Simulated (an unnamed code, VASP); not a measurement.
**One calculation of AlGaAs2, two programs**

File INCAR:

```
SYSTEM = AlGaAs2
ALGO     = Normal         ! electronic algorithm
EDIFF    = 1E-7           ! SCF threshold, eV
ENCUT    = 520            ! plane-wave cutoff, eV
GGA      = PE             ! functional
ISIF     = 2              ! what is computed and relaxed
ISMEAR   = 0              ! smearing method
LASPH    = .TRUE.         ! aspherical terms in the spheres
LCHARG   = .FALSE.        ! write CHGCAR
LREAL    = .FALSE.        ! projectors in reciprocal space
LWAVE    = .FALSE.        ! write WAVECAR
NBANDS   = 21             ! bands
NELM     = 60             ! most SCF steps
PREC     = Accurate       ! precision mode
SIGMA    = 0.01           ! smearing width, eV
```

Contents of KPOINTS:

```
k-points
0
G
  6 6 4
  0 0 0
```

File POSCAR:

```
AlGaAs2
1.0
    4.0207440395      0.0000000000      0.0000000000
    0.0000000000      4.0207440395      0.0000000000
    0.0000000000      0.0000000000      5.6645058875
Al As Ga
1 2 1
Direct
    0.0000000000      0.0000000000      0.0000000000
    0.0000000000      0.5000000000      0.2483757772
    0.5000000000      0.0000000000      0.7516242228
    0.5000000000      0.5000000000      0.5000000000
```

Input for the unnamed code:

```yaml
crystal:
  lattice:
    - [4.0207440395, 0.0, 0.0]
    - [0.0, 4.0207440395, 0.0]
    - [0.0, 0.0, 5.6645058875]
  atoms:
    - { symbol: Al, position: [0.0, 0.0, 0.0] }
    - { symbol: As, position: [0.0, 0.5, 0.2483757772] }
    - { symbol: Ga, position: [0.5, 0.5, 0.5] }
    - { symbol: As, position: [0.5, 0.0, 0.7516242228] }
kpoints:
  mp_grid: { grid: [6, 6, 4] }
hamiltonian:
  xc: pbe
scf:
  occupations: { method: fixed }
  n_extra_bands: 5
output:
  forces: true
  stress: true
  eigenvalues: true
```

Alike in both runs: task single point; functional PBE; k mesh 6 × 6 × 4; no spin polarisation.

|  | VASP | unnamed code |
| --- | --- | --- |
| version | VASP 6.6.1 | unnamed code |
| potentials or method | VASP PAW PBE potentials, release 64 (Al, As, Ga_d) | plane waves, PAW |
| plane-wave cutoff (eV) | 520 | 420 |
| occupations | gaussian, width 0.01 eV | fixed |
| valence electrons in the cell | 26 | 46 |

|  | VASP | unnamed code | unnamed code less VASP |
| --- | --- | --- | --- |
| gap on the k mesh at the Fermi level (eV) | 1.06 | 1.06 | -0.002 |
| pressure (GPa) | 2.3 | 2.1 | -0.19 |
| rms of the force components (eV/Å) | 0.002 | 0.004 | +0.0012 |

VASP's potentials hold 26 valence electrons a cell and the unnamed code's 46, so a difference there can come from the potentials and not from the codes.

Time and hardware:

|  | unnamed code | VASP |
| --- | --- | --- |
| wall time | 6.5 s | not given |
| run on | 2 threads | 1 core |
| processor | Arm Neoverse N1 | AMD EPYC 9R45 (Zen 5) |
| launch command | `dft run input.yaml --threads 2 --pin off --max-ram 2764MiB --backend cpu --events-out ev --progress --plain --runs-dir out` | `mpirun -np 1 vasp_std > vasp.out` |

Each run was timed once on a host shared with other jobs, which can slow it. A run may also have computed things that aren't shown. The unnamed code was a development build.
